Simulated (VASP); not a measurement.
# Pb (Fm-3m) in VASP: notebook

The runs below take Pb through single point, with PBE.

All numbers are computed with VASP 6.6.1; they aren't measurements. Logs are shortened: lines on timing, memory, paths and dates and some standing lists are left out, and cuts for length are marked.

## 1. The cell of the first run

The structure is cubic, space group Fm-3m (No. 225). Conventional cell: a = 5.041 Å, b = 5.041 Å, c = 5.041 Å, α = 90.00°, β = 90.00°, γ = 90.00°. Within 4.7 Å of Pb (site symmetry m-3m) lie 12 Pb at 3.56 Å.

## 2. Single point, PBE (32.02 Å³/atom)

Contents of INCAR:

```
SYSTEM = Pb
PREC = Accurate
ENCUT = 500
EDIFF = 1E-6
ISMEAR = 0
SIGMA = 0.05
LREAL = .False.
LASPH = .True.
NELM = 120
ALGO = Normal
ISIF = 2
LWAVE = .False.
LCHARG = .False.
GGA = PE
NBANDS = 13
GGA_COMPAT = .False.
```

Contents of KPOINTS:

```
regular mesh
0
Gamma
  14 14 14
  0 0 0
```

Contents of POSCAR:

```
Pb
1.0
    0.0000000000      2.5202648891      2.5202648891
    2.5202648891      0.0000000000      2.5202648891
    2.5202648891      2.5202648891      0.0000000000
Pb
1
Direct
    0.0000000000      0.0000000000      0.0000000000
```

Potentials or basis: VASP PAW PBE potentials, release 64 (Pb_d).

Run with:

```
cat potpaw_PBE.64/Pb_d/POTCAR > POTCAR
mpirun -np 1 vasp_std > vasp.out
```

OUTCAR:

```text
SYSTEM = Pb
   PREC = Accurate
   ENCUT = 500
   EDIFF = 1E-6
   ISMEAR = 0
   LREAL = .False.
   LASPH = .True.
   NELM = 120
   ISIF = 2
   GGA = PE

 ion  position               nearest neighbor table
   1  0.000  0.000  0.000-

  LATTYP: Found a face centered cubic cell.
 ALAT       =     5.0405297782

  Lattice vectors:

 A1 = (   0.0000000000,   2.5202648891,   2.5202648891)
 A2 = (   2.5202648891,   0.0000000000,   2.5202648891)
 A3 = (   2.5202648891,   2.5202648891,   0.0000000000)

Analysis of symmetry for initial positions (statically):
=====================================================================
 Subroutine PRICEL returns:
 Original cell was already a primitive cell.

 Routine SETGRP: Setting up the symmetry group for a
 face centered cubic supercell.

 Subroutine GETGRP returns: Found 48 space group operations
 (whereof 48 operations were pure point group operations)
 out of a pool of 48 trial point group operations.

The static configuration has the point symmetry O_h .

Analysis of symmetry for dynamics (positions and initial velocities):
=====================================================================
 Subroutine PRICEL returns:
 Original cell was already a primitive cell.

 Routine SETGRP: Setting up the symmetry group for a
 face centered cubic supercell.

 Subroutine GETGRP returns: Found 48 space group operations
 (whereof 48 operations were pure point group operations)
 out of a pool of 48 trial point group operations.

The dynamic configuration has the point symmetry O_h .

 Subroutine INISYM returns: Found 48 space group operations
 (whereof 48 operations are pure point group operations),
 and found     1 'primitive' translations

----------------------------------------------------------------------------------------

                                     Primitive cell

  volume of cell :      32.0161

  direct lattice vectors                    reciprocal lattice vectors
     0.000000000  2.520264889  2.520264889    -0.198391845  0.198391845  0.198391845
     2.520264889  0.000000000  2.520264889     0.198391845 -0.198391845  0.198391845
     2.520264889  2.520264889  0.000000000     0.198391845  0.198391845 -0.198391845

  length of vectors
     3.564192787  3.564192787  3.564192787     0.343624754  0.343624754  0.343624754

  position of ions in fractional coordinates (direct lattice)
     0.000000000  0.000000000  0.000000000

  ion indices of the primitive-cell ions
   primitive index   ion index
                 1           1

----------------------------------------------------------------------------------------

 KPOINTS: regular mesh

Automatic generation of k-mesh.
 Grid dimensions read from file:
 generate k-points for:   14   14   14

 Generating k-lattice:

  Cartesian coordinates                     Fractional coordinates (reciprocal lattice)
    -0.014170846  0.014170846  0.014170846     0.071428571  0.000000000  0.000000000
     0.014170846 -0.014170846  0.014170846     0.000000000  0.071428571  0.000000000
     0.014170846  0.014170846 -0.014170846     0.000000000  0.000000000  0.071428571

  Length of vectors
     0.024544625  0.024544625  0.024544625

  Shift w.r.t. Gamma in fractional coordinates (k-lattice)
     0.000000000  0.000000000  0.000000000

 Subroutine IBZKPT returns following result:
 ===========================================

 Found    104 irreducible k-points:

 Following reciprocal coordinates:
            Coordinates               Weight
  0.000000  0.000000  0.000000      1.000000
  0.071429  0.000000  0.000000      8.000000
  0.142857  0.000000  0.000000      8.000000
  0.214286  0.000000  0.000000      8.000000
  0.285714  0.000000  0.000000      8.000000
  0.357143  0.000000  0.000000      8.000000
[... 16 lines left out ...]
  0.214286  0.142857  0.000000     24.000000
  0.285714  0.142857  0.000000     24.000000
 [... further k-points ...]
   k-points           NKPTS =    104   k-points in BZ     NKDIM =    104   number of bands    NBANDS=     13
   number of dos      NEDOS =    301   number of ions     NIONS =      1
   total plane-waves  NPLWV =  21952
   dimension x,y,z NGX =    28 NGY =   28 NGZ =   28
   dimension x,y,z NGXF=    56 NGYF=   56 NGZF=   56
   ions per type =               1
   NGX,Y,Z   is equivalent  to a cutoff of  13.06, 13.06, 13.06 a.u.
   NGXF,Y,Z  is equivalent  to a cutoff of  26.12, 26.12, 26.12 a.u.
 SYSTEM =  Pb
   PREC   = accura    normal or accurate (medium, high low for compatibility)
   ISTART =      0    job   : 0-new  1-cont  2-samecut
   ICHARG =      2    charge: 1-file 2-atom 10-const
   ISPIN  =      1    spin polarized calculation?
   LNONCOLLINEAR =      F non collinear calculations
   LSORBIT =      F    spin-orbit coupling
   LASPH  =      T    aspherical Exc in radial PAW
   ENCUT  =  500.0 eV  36.75 Ry    6.06 a.u.   6.50  6.50  6.50*2*pi/ulx,y,z
   NELM   =    120;   NELMIN=  2; NELMDL= -5     # of ELM steps
   EDIFF  = 0.1E-05   stopping-criterion for ELM
   LREAL  =      F    real-space projection
   EDIFFG = 0.1E-04   stopping-criterion for IOM
   NSW    =      0    number of steps for IOM
   IBRION =     -1    ionic relax: 0-MD 1-quasi-New 2-CG
   NFREE  =      0    steps in history (QN), initial steepest desc. (CG)
   ISIF   =      2    stress and relaxation
   ISYM   =      2    0-nonsym 1-usesym 2-fastsym
   POTIM  = 0.5000    time-step for ionic-motion
   TEBEG  =    0.0;   TEEND  =   0.0 temperature during run
   PSTRESS=    0.0 pullay stress
   NELECT =      14.0000    total number of electrons
   NUPDOWN=      -1.0000    fix difference up-down
   EMIN   =  10.00;   EMAX   =-10.00  energy-range for DOS
   EFERMI =   0.00;   METHOD = LEGACY
   ISMEAR =     0;   SIGMA  =   0.05  broadening in eV -4-tet -1-fermi 0-gaus
   EFERMI_NEDOS =   21; number of points for ismear=-14 and -15
   IALGO  =     38    algorithm
   IMIX   =      4    mixing-type and parameters
     AMIX     =   0.40;   BMIX     =  1.00
     AMIX_MAG =   1.60;   BMIX_MAG =  1.00
  volume/ion in A,a.u.               =      32.02       216.06
  Fermi-wavevector in a.u.,A,eV,Ry     =   1.242590  2.348155 21.007815  1.544031
  Thomas-Fermi vector in A             =   2.376938
   LORBIT       =      0    0 simple, 1 ext, 2 COOP (PROOUT), +10 PAW based schemes
   GGA     = PE    functional components
   LHFCALC =     F    Hartree Fock is set to
   AEXX    =    0.0000 exact exchange contribution
   IVDW    =     0    specifies the selected vdW correction
   LEPSILON=     F    determine dielectric tensor
   LRPA    =     F    only Hartree local field effects (RPA)
 non-spin polarized calculation
 Gauss-broadening in eV      SIGMA  =   0.05
  energy-cutoff  :      500.00
  volume of cell :       32.02
 maximum number of plane-waves:       869
 NGX is ok and might be reduce to    28

 number of electron      14.0000003 magnetization

 Free energy of the ion-electron system (eV)
  ---------------------------------------------------
  ext. energy  EPLUGINS =         0.00000000
  ---------------------------------------------------
  free energy    TOTEN  =        -3.56804237 eV

  energy without entropy =       -3.56745935  energy(sigma->0) =       -3.56775086

 E-fermi :   6.6927     XC(G=0):  -9.9267

 val. band max:        6.6888506226   @ k =   0.3571   0.2857   0.0000
 cond. band min:       6.7430432084   @ k =  -0.2857   0.2857   0.0714
 fundamental gap:      0.0541925858
 Fermi energy:         6.6926792799

 k-point     1 :       0.0000    0.0000    0.0000
  band No.  band energies     occupation
      1     -10.3483      2.00000
      2     -10.3483      2.00000
      3     -10.3483      2.00000
      4     -10.2300      2.00000
      5     -10.2300      2.00000
      6      -4.7090      2.00000
      7      13.6837      0.00000
      8      13.6837      0.00000
      9      13.6837      0.00000
     10      16.4123      0.00000
     11      17.3405      0.00000
     12      18.7817      0.00000
     13      18.7817      0.00000

 k-point     2 :       0.0714    0.0000    0.0000
  band No.  band energies     occupation
      1     -10.3482      2.00000
      2     -10.3420      2.00000
      3     -10.3420      2.00000
      4     -10.2304      2.00000
      5     -10.2304      2.00000
      6      -4.6163      2.00000
      7      12.5482      0.00000
      8      13.5677      0.00000
      9      13.5677      0.00000
     10      16.1337      0.00000
     11      17.9219      0.00000
     12      18.9892      0.00000
     13      18.9892      0.00000

 k-point     3 :       0.1429    0.0000    0.0000
  band No.  band energies     occupation
      1     -10.3486      2.00000
      2     -10.3275      2.00000
      3     -10.3275      2.00000
      4     -10.2279      2.00000
      5     -10.2279      2.00000
      6      -4.3386      2.00000
      7      10.4889      0.00000
      8      13.2727      0.00000
      9      13.2727      0.00000
     10      15.7725      0.00000
     11      18.8829      0.00000
     12      19.4452      0.00000
     13      19.4555      0.00000
[... 305 lines left out ...]
 k-point    23 :       0.2143    0.1429    0.0000
  band No.  band energies     occupation
      1     -10.3817      2.00000
      2     -10.2875      2.00000
      3     -10.2814      2.00000
      4     -10.2614      2.00000
      5     -10.1967      2.00000
      6      -3.8778      2.00000
      7       9.7120      0.00000
      8      11.5790      0.00000
      9      11.8331      0.00000
     10      15.1480      0.00000
     11      16.1437      0.00000
     12      20.3331      0.00000
     13      21.3767      0.00000

 k-point    24 :       0.2857    0.1429    0.0000
  band No.  band energies     occupation
      1     -10.3815      2.00000
      2     -10.2983      2.00000
      3     -10.2748      2.00000
      4     -10.2384      2.00000
      5     -10.1706      2.00000
      6      -3.3646      2.00000
      7       7.8045      0.00000
      8      11.1877      0.00000
      9      11.3715      0.00000
     10      14.9773      0.00000
     11      16.4755      0.00000
     12      19.8849      0.00000
     13      20.7800      0.00000

 [... further k-points ...]

------------------------ aborting loop because EDIFF is reached ----------------------------------------

  FORCE on cell =-STRESS in cart. coord.  units (eV):
  Direction    XX          YY          ZZ          XY          YZ          ZX
  --------------------------------------------------------------------------------------
  -------------------------------------------------------------------------------------
  Total       -0.0037448     -0.0037448     -0.0037448     -0.0000000     -0.0000000      0.0000000
  in kB       -0.1874019     -0.1874019     -0.1874019     -0.0000000     -0.0000000      0.0000000
  external PRESSURE =      -0.1874019 kB  Pullay stress =       0.0000000 kB

 VOLUME and BASIS-vectors are now :
 -----------------------------------------------------------------------------
  energy-cutoff  :      500.00
  volume of cell :       32.02
      direct lattice vectors                 reciprocal lattice vectors
     0.000000000  2.520264889  2.520264889    -0.198391845  0.198391845  0.198391845
     2.520264889  0.000000000  2.520264889     0.198391845 -0.198391845  0.198391845
     2.520264889  2.520264889  0.000000000     0.198391845  0.198391845 -0.198391845

 POSITION                                       TOTAL-FORCE (eV/Angst)
 -----------------------------------------------------------------------------------
      0.00000      0.00000      0.00000         0.000000      0.000000      0.000000
 -----------------------------------------------------------------------------------
    total drift:                               -0.000000     -0.000000     -0.000000

  FREE ENERGIE OF THE ION-ELECTRON SYSTEM (eV)
  ---------------------------------------------------
  free  energy   TOTEN  =        -3.5680423682 eV

  energy  without entropy=       -3.5674593473  energy(sigma->0) =       -3.56775086
```

Run time: 28 s. Hardware: 1 thread of Intel Xeon (Emerald Rapids), shared host; peak memory 0.18 GiB.

What came out:

- Free energy: -3.5680 eV
- Pressure: 0.0 GPa
- Band gap on the k mesh: zero (bands 7 and 8 overlap by 8.44 eV)

Caveat: spin-orbit coupling is left out, which moves the levels of the heavy elements.

## 3. Single point, PBE (30.81 Å³/atom)

This run uses another cell than the first one, of 30.81 Å³/atom.

Contents of INCAR:

```
PREC = Accurate
ENCUT = 500
EDIFF = 1E-6
ISMEAR = 0
SIGMA = 0.05
LREAL = F
LASPH = T
NELM = 120
ALGO = Normal
ISIF = 2
LWAVE = F
LCHARG = T
GGA = PE
LELF = T
LVHAR = T
NBANDS = 13
GGA_COMPAT = F
```

Contents of KPOINTS:

```
Automatic mesh
0
Gamma
  14 14 14
```

Contents of POSCAR:

```
Pb
1.0
    0.0000000000      2.4882806273      2.4882806273
    2.4882806273      0.0000000000      2.4882806273
    2.4882806273      2.4882806273      0.0000000000
Pb
1
Direct
    0.0000000000      0.0000000000      0.0000000000
```

Potentials or basis: VASP PAW PBE potentials, release 64 (Pb_d).

Run with:

```
cat potpaw_PBE.64/Pb_d/POTCAR > POTCAR
mpirun -np 1 vasp_std > vasp.out
```

It took 26 s on 1 thread of Intel Xeon 8481C, shared host; peak memory 0.18 GiB.

Results (log left out):

```yaml
Free_energy: -3.5618 eV
Pressure: 1.6 GPa
Band_gap_on_the_k_mesh: zero (bands 7 and 8 overlap by 8.82 eV)
```

Levels at points of the mesh, in eV from the Fermi level:
```tsv
k point	band 3	band 4	band 5	band 6	band 7	band 8	band 9	band 10	band 11	band 12
(0.00, 0.00, 0.00)	-17.10	-16.96	-16.96	-11.68	7.26	7.26	7.26	9.72	11.10	12.33
(0.50, 0.00, 0.00)	-17.09	-16.84	-16.84	-8.15	-4.16	5.46	5.46	9.19	9.29	11.07
(0.50, 0.50, 0.00)	-16.85	-16.80	-16.80	-6.78	-3.24	2.00	2.00	5.30	6.56	18.13
```

Caveat: spin-orbit coupling is left out, which moves the levels of the heavy elements.

The gap in the log of VASP goes by the Fermi energy; the results here count the filled bands.